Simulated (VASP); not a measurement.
# Al8Co7 (a cell with a defect) in VASP: relaxation of the atoms with PBE

Aim: the relaxation of the atoms of Al8Co7 (a cell with a defect) with PBE.

All numbers are computed with VASP 6.6.1; they aren't measurements. Logs are shortened: lines on timing, memory, paths and dates and some standing lists are left out, and cuts for length are marked.

### Step 1. The cell of the first run

The cell holds a defect, 15 atoms: a = 5.703 Å, b = 5.703 Å, c = 5.703 Å, α = 90.00°, β = 90.00°, γ = 90.00°.

### Step 2. Relaxation of the atoms, PBE

Contents of INCAR:

```
SYSTEM = Al8Co7
  ALGO = Normal
  EDIFF = 1E-7
  EDIFFG = -0.02
  ENCUT = 520
  GGA = PE
  GGA_COMPAT = .False.
  IBRION = 2
  ISIF = 2
  ISMEAR = 1
  LASPH = .True.
  LCHARG = .False.
  LREAL = .False.
  LWAVE = .False.
  NELM = 120
  NELMIN = 4
  NSW = 90
  PREC = Accurate
  SIGMA = 0.1
```

Contents of KPOINTS:

```
k-points
0
Gamma
  3 3 3
  0 0 0
```

Contents of POSCAR:

```
Al8Co7
1.0
    5.7034969400      0.0000000000      0.0000000000
    0.0000000000      5.7034969400      0.0000000000
    0.0000000000      0.0000000000      5.7034969400
Al Co
8 7
Direct
    0.0000000000      0.0000000000      0.0000000000
    0.0000000000      0.0000000000      0.5000000000
    0.0000000000      0.5000000000      0.0000000000
    0.0000000000      0.5000000000      0.5000000000
    0.5000000000      0.0000000000      0.0000000000
    0.5000000000      0.0000000000      0.5000000000
    0.5000000000      0.5000000000      0.0000000000
    0.5000000000      0.5000000000      0.5000000000
    0.2500000000      0.2500000000      0.7500000000
    0.2500000000      0.7500000000      0.2500000000
    0.2500000000      0.7500000000      0.7500000000
    0.7500000000      0.2500000000      0.2500000000
    0.7500000000      0.2500000000      0.7500000000
    0.7500000000      0.7500000000      0.2500000000
    0.7500000000      0.7500000000      0.7500000000
```

Potentials or basis: VASP PAW PBE potentials, release 64 (Al, Co).

Command:

```
$ cat potpaw_PBE.64/Al/POTCAR potpaw_PBE.64/Co/POTCAR > POTCAR
$ mpirun -np 1 vasp_std > vasp.out
```

OUTCAR:

```text
SYSTEM = Al8Co7
   EDIFF = 1E-7
   EDIFFG = -0.02
   ENCUT = 520
   GGA = PE
   IBRION = 2
   ISIF = 2
   ISMEAR = 1
   LASPH = .True.
   LREAL = .False.
   NELM = 120
   NELMIN = 4
   NSW = 90
   PREC = Accurate

 ion  position               nearest neighbor table
   1  0.000  0.000  0.000-   9 2.47  10 2.47  11 2.47  12 2.47  13 2.47  14 2.47  15 2.47   3 2.85
                             5 2.85   2 2.85   2 2.85   3 2.85   5 2.85
   2  0.000  0.000  0.500-   9 2.47  10 2.47  11 2.47  12 2.47  13 2.47  14 2.47  15 2.47   4 2.85
                             6 2.85   1 2.85   1 2.85   4 2.85   6 2.85
   3  0.000  0.500  0.000-   9 2.47  10 2.47  11 2.47  12 2.47  13 2.47  14 2.47  15 2.47   4 2.85
                             7 2.85   1 2.85   4 2.85   1 2.85   7 2.85
   4  0.000  0.500  0.500-   9 2.47  10 2.47  11 2.47  12 2.47  13 2.47  14 2.47  15 2.47   3 2.85
                             8 2.85   2 2.85   3 2.85   2 2.85   8 2.85
   5  0.500  0.000  0.000-   9 2.47  10 2.47  11 2.47  12 2.47  13 2.47  14 2.47  15 2.47   6 2.85
                             7 2.85   1 2.85   6 2.85   7 2.85   1 2.85
   6  0.500  0.000  0.500-   9 2.47  10 2.47  11 2.47  12 2.47  13 2.47  14 2.47  15 2.47   5 2.85
                             8 2.85   2 2.85   5 2.85   8 2.85   2 2.85
   7  0.500  0.500  0.000-   9 2.47  10 2.47  11 2.47  12 2.47  13 2.47  14 2.47  15 2.47   5 2.85
                             8 2.85   3 2.85   8 2.85   5 2.85   3 2.85
   8  0.500  0.500  0.500-   9 2.47  10 2.47  11 2.47  12 2.47  13 2.47  14 2.47  15 2.47   6 2.85
                             7 2.85   4 2.85   7 2.85   6 2.85   4 2.85
   9  0.250  0.250  0.750-   1 2.47   2 2.47   3 2.47   4 2.47   5 2.47   6 2.47   7 2.47   8 2.47
                            11 2.85  13 2.85  11 2.85  13 2.85
  10  0.250  0.750  0.250-   1 2.47   2 2.47   3 2.47   4 2.47   5 2.47   6 2.47   7 2.47   8 2.47
                            11 2.85  14 2.85  11 2.85  14 2.85
  11  0.250  0.750  0.750-   1 2.47   2 2.47   3 2.47   4 2.47   5 2.47   6 2.47   7 2.47   8 2.47
                             9 2.85  10 2.85  15 2.85  10 2.85   9 2.85  15 2.85
  12  0.750  0.250  0.250-   1 2.47   2 2.47   3 2.47   4 2.47   5 2.47   6 2.47   7 2.47   8 2.47
                            13 2.85  14 2.85  13 2.85  14 2.85
  13  0.750  0.250  0.750-   1 2.47   2 2.47   3 2.47   4 2.47   5 2.47   6 2.47   7 2.47   8 2.47
                             9 2.85  12 2.85  15 2.85  12 2.85  15 2.85   9 2.85
  14  0.750  0.750  0.250-   1 2.47   2 2.47   3 2.47   4 2.47   5 2.47   6 2.47   7 2.47   8 2.47
                            10 2.85  12 2.85  15 2.85  15 2.85  12 2.85  10 2.85
  15  0.750  0.750  0.750-   1 2.47   2 2.47   3 2.47   4 2.47   5 2.47   6 2.47   7 2.47   8 2.47
                            11 2.85  13 2.85  14 2.85  14 2.85  13 2.85  11 2.85

  LATTYP: Found a simple cubic cell.
 ALAT       =     5.7034969400

  Lattice vectors:

 A1 = (   5.7034969400,   0.0000000000,   0.0000000000)
 A2 = (   0.0000000000,   5.7034969400,   0.0000000000)
 A3 = (   0.0000000000,   0.0000000000,   5.7034969400)

Analysis of symmetry for initial positions (statically):
=====================================================================
 Subroutine PRICEL returns:
 Original cell was already a primitive cell.

 Routine SETGRP: Setting up the symmetry group for a
 simple cubic supercell.

 Subroutine GETGRP returns: Found 48 space group operations
 (whereof  6 operations were pure point group operations)
 out of a pool of 48 trial point group operations.

The static configuration has the point symmetry C_3v.
 The point group associated with its full space group is O_h .

Analysis of symmetry for dynamics (positions and initial velocities):
=====================================================================
 Subroutine PRICEL returns:
 Original cell was already a primitive cell.

 Routine SETGRP: Setting up the symmetry group for a
 simple cubic supercell.

 Subroutine GETGRP returns: Found 48 space group operations
 (whereof  6 operations were pure point group operations)
 out of a pool of 48 trial point group operations.

The dynamic configuration has the point symmetry C_3v.
 The point group associated with its full space group is O_h .

 Subroutine INISYM returns: Found 48 space group operations
 (whereof  6 operations are pure point group operations),
 and found     1 'primitive' translations

----------------------------------------------------------------------------------------

                                     Primitive cell

  volume of cell :     185.5341

  direct lattice vectors                    reciprocal lattice vectors
     5.703496940  0.000000000  0.000000000     0.175331031  0.000000000  0.000000000
     0.000000000  5.703496940  0.000000000     0.000000000  0.175331031  0.000000000
     0.000000000  0.000000000  5.703496940     0.000000000  0.000000000  0.175331031

  length of vectors
     5.703496940  5.703496940  5.703496940     0.175331031  0.175331031  0.175331031

  position of ions in fractional coordinates (direct lattice)
[... 22 lines left out ...]
                 5           5
                 6           6
                 7           7
                 8           8
                 9           9
                10          10
                11          11
                12          12
                13          13
                14          14
                15          15

----------------------------------------------------------------------------------------

 KPOINTS: k-points

Automatic generation of k-mesh.
 Grid dimensions read from file:
 generate k-points for:    3    3    3

 Generating k-lattice:

  Cartesian coordinates                     Fractional coordinates (reciprocal lattice)
     0.058443677  0.000000000  0.000000000     0.333333333  0.000000000  0.000000000
     0.000000000  0.058443677  0.000000000     0.000000000  0.333333333  0.000000000
     0.000000000  0.000000000  0.058443677     0.000000000  0.000000000  0.333333333

  Length of vectors
     0.058443677  0.058443677  0.058443677

  Shift w.r.t. Gamma in fractional coordinates (k-lattice)
     0.000000000  0.000000000  0.000000000

 Subroutine IBZKPT returns following result:
 ===========================================

 Found      4 irreducible k-points:

 Following reciprocal coordinates:
            Coordinates               Weight
  0.000000  0.000000  0.000000      1.000000
  0.333333  0.000000  0.000000      6.000000
  0.333333  0.333333  0.000000     12.000000
  0.333333  0.333333  0.333333      8.000000
   k-points           NKPTS =      4   k-points in BZ     NKDIM =      4   number of bands    NBANDS=     52
   number of dos      NEDOS =    301   number of ions     NIONS =     15
   total plane-waves  NPLWV =  74088
   dimension x,y,z NGX =    42 NGY =   42 NGZ =   42
   dimension x,y,z NGXF=    84 NGYF=   84 NGZF=   84
   ions per type =               8   7
   NGX,Y,Z   is equivalent  to a cutoff of  12.24, 12.24, 12.24 a.u.
   NGXF,Y,Z  is equivalent  to a cutoff of  24.48, 24.48, 24.48 a.u.
 SYSTEM =  Al8Co7
   PREC   = accura    normal or accurate (medium, high low for compatibility)
   ISTART =      0    job   : 0-new  1-cont  2-samecut
   ICHARG =      2    charge: 1-file 2-atom 10-const
   ISPIN  =      1    spin polarized calculation?
   LNONCOLLINEAR =      F non collinear calculations
   LSORBIT =      F    spin-orbit coupling
   LASPH  =      T    aspherical Exc in radial PAW
   ENCUT  =  520.0 eV  38.22 Ry    6.18 a.u.  10.60 10.60 10.60*2*pi/ulx,y,z
   NELM   =    120;   NELMIN=  4; NELMDL= -5     # of ELM steps
   EDIFF  = 0.1E-06   stopping-criterion for ELM
   LREAL  =      F    real-space projection
   EDIFFG = -.2E-01   stopping-criterion for IOM
   NSW    =     90    number of steps for IOM
   IBRION =      2    ionic relax: 0-MD 1-quasi-New 2-CG
   NFREE  =      1    steps in history (QN), initial steepest desc. (CG)
   ISIF   =      2    stress and relaxation
   ISYM   =      2    0-nonsym 1-usesym 2-fastsym
   POTIM  = 0.5000    time-step for ionic-motion
   TEBEG  =    0.0;   TEEND  =   0.0 temperature during run
   PSTRESS=    0.0 pullay stress
   NELECT =      87.0000    total number of electrons
   NUPDOWN=      -1.0000    fix difference up-down
   EMIN   =  10.00;   EMAX   =-10.00  energy-range for DOS
   EFERMI =   0.00;   METHOD = LEGACY
   ISMEAR =     1;   SIGMA  =   0.10  broadening in eV -4-tet -1-fermi 0-gaus
   EFERMI_NEDOS =   21; number of points for ismear=-14 and -15
   IALGO  =     38    algorithm
   IMIX   =      4    mixing-type and parameters
     AMIX     =   0.40;   BMIX     =  1.00
     AMIX_MAG =   1.60;   BMIX_MAG =  1.00
  volume/ion in A,a.u.               =      12.37        83.47
  Fermi-wavevector in a.u.,A,eV,Ry     =   1.271862  2.403471 22.009237  1.617633
  Thomas-Fermi vector in A             =   2.404772
   LORBIT       =      0    0 simple, 1 ext, 2 COOP (PROOUT), +10 PAW based schemes
   GGA     = PE    functional components
   LHFCALC =     F    Hartree Fock is set to
   AEXX    =    0.0000 exact exchange contribution
   IVDW    =     0    specifies the selected vdW correction
   LEPSILON=     F    determine dielectric tensor
   LRPA    =     F    only Hartree local field effects (RPA)
 conjugate gradient relaxation of ions
 non-spin polarized calculation
 Methfessel and Paxton  Order N= 1 SIGMA  =   0.10
  energy-cutoff  :      520.00
  volume of cell :      185.53
 maximum number of plane-waves:      5025
 NGX is ok and might be reduce to    42

--------------------------------------- Ionic step        1  -------------------------------------------

 number of electron      87.0000006 magnetization

 Free energy of the ion-electron system (eV)
  ---------------------------------------------------
  ext. energy  EPLUGINS =         0.00000000
  ---------------------------------------------------
  free energy    TOTEN  =       -87.55215982 eV

  energy without entropy =      -87.56412448  energy(sigma->0) =      -87.55614804

------------------------ aborting loop because EDIFF is reached ----------------------------------------

  FORCE on cell =-STRESS in cart. coord.  units (eV):
  Direction    XX          YY          ZZ          XY          YZ          ZX
  --------------------------------------------------------------------------------------
  -------------------------------------------------------------------------------------
  Total       -1.3940280     -1.3940280     -1.3940280      0.0000000     -0.0000000     -0.0000000
  in kB      -12.0381133    -12.0381133    -12.0381133      0.0000000     -0.0000000     -0.0000000
  external PRESSURE =     -12.0381133 kB  Pullay stress =       0.0000000 kB
[... 85 lines left out ...]
--------------------------------------- Ionic step        3  -------------------------------------------

 number of electron      87.0000006 magnetization

 Free energy of the ion-electron system (eV)
  ---------------------------------------------------
  ext. energy  EPLUGINS =         0.00000000
  ---------------------------------------------------
  free energy    TOTEN  =       -87.58234503 eV

  energy without entropy =      -87.60101587  energy(sigma->0) =      -87.58856865

 E-fermi :   9.8140     XC(G=0): -11.8483

 val. band max:        9.7119294031   @ k =   0.3333   0.0000   0.0000
 cond. band min:       9.8430046726   @ k =   0.0000   0.0000   0.0000
 fundamental gap:      0.1310752695
 Fermi energy:         9.8139795930

 k-point     1 :       0.0000    0.0000    0.0000
  band No.  band energies     occupation
      1      -1.0252      2.00000
      2       3.2073      2.00000
      3       3.2073      2.00000
      4       3.2073      2.00000
      5       3.3100      2.00000
      6       3.3100      2.00000
[... 251 lines left out ...]
  FREE ENERGIE OF THE ION-ELECTRON SYSTEM (eV)
  ---------------------------------------------------
  free  energy   TOTEN  =       -87.5823450327 eV

  energy  without entropy=      -87.6010158698  energy(sigma->0) =      -87.58856865

 reached required accuracy - stopping structural energy minimisation
```

Run time: 4 min. Hardware: 1 thread of Oxide Virtual Turin-like, shared host; peak memory 0.24 GiB.

Results:

| Quantity | Value |
| --- | --- |
| Free energy | -87.5823 eV |
| Energy gained by relaxing | 2.0 meV/atom |
| Ionic steps | 3 |
| Pressure after relaxing | -1.6 GPa |
| Largest force after relaxing | 0.004 eV/Å |
| Band gap on the k mesh | zero (an odd number of electrons rules out a gap without spin polarisation) |

Forces in eV/Å, atoms in the order of the input:
```
Al  -0.002 -0.002 -0.002
Al  -0.002 -0.002  0.002
Al  -0.002  0.002 -0.002
Al  -0.002  0.002  0.002
Al   0.002 -0.002 -0.002
Al   0.002 -0.002  0.002
Al   0.002  0.002 -0.002
Al   0.002  0.002  0.002
Co   0.000  0.000  0.000
Co   0.000  0.000  0.000
Co   0.000  0.000  0.000
Co   0.000  0.000  0.000
Co   0.000  0.000  0.000
Co   0.000  0.000  0.000
Co   0.000  0.000  0.000
```

Step by step:
```csv
step,energy change (eV),largest force (eV/Å),pressure (GPa)
1,0.0000,0.3082,-1.20
2,-0.0256,0.1217,-1.45
3,-0.0302,0.0041,-1.59
```

Final structure:
```yaml
crystal:
  lattice:
    - [5.70350, 0.00000, 0.00000]
    - [0.00000, 5.70350, 0.00000]
    - [0.00000, 0.00000, 5.70350]
  atoms:
    - { symbol: Al, position: [0.00249, 0.00249, 0.00249] }
    - { symbol: Al, position: [0.00249, 0.00249, 0.49751] }
    - { symbol: Al, position: [0.00249, 0.49751, 0.00249] }
    - { symbol: Al, position: [0.00249, 0.49751, 0.49751] }
    - { symbol: Al, position: [0.49751, 0.00249, 0.00249] }
    - { symbol: Al, position: [0.49751, 0.00249, 0.49751] }
    - { symbol: Al, position: [0.49751, 0.49751, 0.00249] }
    - { symbol: Al, position: [0.49751, 0.49751, 0.49751] }
    - { symbol: Co, position: [0.25000, 0.25000, 0.75000] }
    - { symbol: Co, position: [0.25000, 0.75000, 0.25000] }
    - { symbol: Co, position: [0.25000, 0.75000, 0.75000] }
    - { symbol: Co, position: [0.75000, 0.25000, 0.25000] }
    - { symbol: Co, position: [0.75000, 0.25000, 0.75000] }
    - { symbol: Co, position: [0.75000, 0.75000, 0.25000] }
    - { symbol: Co, position: [0.75000, 0.75000, 0.75000] }
```

Caveat: the k points lie up to 0.37 Å⁻¹ apart, too coarse for converged energies and pressures of a metal; the run has no spin polarisation. Spin polarisation is off, so any magnetic state and its effect on volume and gap are missing.

The gap in the log of VASP goes by the Fermi energy; the results here count the filled bands.